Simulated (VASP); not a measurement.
Runs of VASP 6.6.1 on TiC (NiAs type). The structure is that of space group P6_3/mmc (No. 194), or close to it. The cells are those of the table. 

```csv
cell,gap on the mesh (eV),pressure (GPa)
"a = 2.901, b = 2.901, c = 5.205 Å, angles 90.0, 90.0, 120.0°, 4 atoms",none,(a)
"a = 2.577, b = 2.577, c = 4.798 Å, angles 90.0, 90.0, 120.0°, 4 atoms",none,236.4
"a = 2.435, b = 2.435, c = 4.619 Å, angles 90.0, 90.0, 120.0°, 4 atoms",none,(b)
"a = 2.692, b = 2.692, c = 4.948 Å, angles 90.0, 90.0, 120.0°, 4 atoms",none,140.5
"a = 2.973, b = 2.973, c = 5.294 Å, angles 90.0, 90.0, 120.0°, 4 atoms",none,15.8
```

Alike in all rows: task single point; level PBE; potentials or basis VASP PAW PBE potentials, release 64 (Ti_sv, C); no spin polarisation; k mesh 10 × 10 × 6; cutoff (eV) 600; smearing fermi-dirac 0.05 eV.

Task: Estimate the missing entries.

Result: (a) 37.3; (b) 409.7.

Caveats: the cell stands under pressure.

A gap of «none» marks levels without a gap at the run's occupations.

Time and hardware: 5 timed runs behind this (PBE single point; inputs of 4 atoms) needed 34 to 66 s of wall time each (median 44 s), on one MPI rank of Intel Xeon (Emerald Rapids) or Intel Xeon 8481C. Launch command: `mpirun -np 1 vasp_std > vasp.out`. The hosts were shared with other jobs, which can slow a run.
